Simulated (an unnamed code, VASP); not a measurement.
## Hf3TiO3 in VASP and in the unnamed code

INCAR

```
  ALGO = Normal
  EDIFF = 1E-7
  EDIFFG = -0.01
  ENCUT = 600
  GGA = PE
  GGA_COMPAT = F
  IBRION = 2
  ISIF = 3
  ISMEAR = 0
  LASPH = T
  LCHARG = F
  LREAL = F
  LWAVE = F
  NELM = 120
  NELMIN = 4
  NSW = 100
  PREC = Accurate
  SIGMA = 0.1
```

File KPOINTS:

```
k-points
0
Gamma
  8 8 8
```

Contents of POSCAR:

```
Hf3TiO3
1.0
    4.4862851610      0.0000000000      0.0000000000
    0.0000000000      4.4862851610      0.0000000000
    0.0000000000      0.0000000000      4.4862851610
Hf Ti O
3 1 3
Direct
    0.0000000000      0.5000000000      0.5000000000
    0.5000000000      0.0000000000      0.5000000000
    0.5000000000      0.5000000000      0.0000000000
    0.0000000000      0.0000000000      0.0000000000
    0.5000000000      0.0000000000      0.0000000000
    0.0000000000      0.5000000000      0.0000000000
    0.0000000000      0.0000000000      0.5000000000
```

Input for the unnamed code:

```yaml
crystal:
  lattice:
    - [4.486285161, 0.0, 0.0]
    - [0.0, 4.486285161, 0.0]
    - [0.0, 0.0, 4.486285161]
  atoms:
    - { symbol: Hf, position: [0.0, 0.5, 0.5] }
    - { symbol: Hf, position: [0.5, 0.0, 0.5] }
    - { symbol: Hf, position: [0.5, 0.5, 0.0] }
    - { symbol: Ti, position: [0.0, 0.0, 0.0] }
    - { symbol: O, position: [0.5, 0.0, 0.0] }
    - { symbol: O, position: [0.0, 0.5, 0.0] }
    - { symbol: O, position: [0.0, 0.0, 0.5] }
basis:
  ecutwfc: 420
kpoints:
  mp_grid: { grid: [8, 8, 8] }
hamiltonian:
  xc: pbe
scf:
  occupations: { method: gaussian, width: 0.1 }
output:
  forces: true
  stress: true
  eigenvalues: true
relax:
  adjacent_minimum: "off"
  f_tol: 0.01
  max_steps: 80
  cell: { stress_tol: 0.05 }
```

Alike in both runs: task relaxation of cell and atoms; functional PBE; k mesh 8 × 8 × 8; occupations gaussian, width 0.1 eV; no spin polarisation.

```csv
,VASP,unnamed code
version,VASP 6.6.1,unnamed code
potentials or method,"VASP PAW PBE potentials, release 64 (Hf_pv, Ti_sv, O)","scalar-relativistic, plane waves, PAW"
plane-wave cutoff (eV),600,420
valence electrons in the cell,60,108
```

The unnamed code gave:

* gap on the k mesh at the Fermi level, each at its own relaxed structure (eV): none
* relaxed volume (Å³/atom): 12.86
* relaxed length of the cell vector where the two differ most in proportion (Å): 4.481

What did VASP give for the same quantities?

gap on the k mesh at the Fermi level, each at its own relaxed structure (eV): none; relaxed volume (Å³/atom): 12.73; relaxed length of the cell vector where the two differ most in proportion (Å): 4.467.

A gap of «none» marks a metal or a gap that the smearing closes. VASP's potentials hold 60 valence electrons a cell and the unnamed code's 108, so a difference there can come from the potentials and not from the codes.

Spin-orbit coupling is off throughout.

Time and hardware:

|  | VASP | unnamed code |
| --- | --- | --- |
| wall time | not given | 94 s |
| run on | 1 core | 1 thread |
| processor | AMD EPYC 9755 | Intel Xeon at 2.5 GHz (Skylake/Cascade Lake) |
| launch command | `mpirun -np 1 vasp_std > vasp.out` | `dft run input.yaml --threads 1 --pin off --max-ram 2560MiB --backend cpu --events-out ev --progress --plain --runs-dir out` |

Each time is that of a single run on a host shared with other jobs, which can slow it. The unnamed code's time covers its whole relaxation, of 4 steps. The unnamed code was a development build.
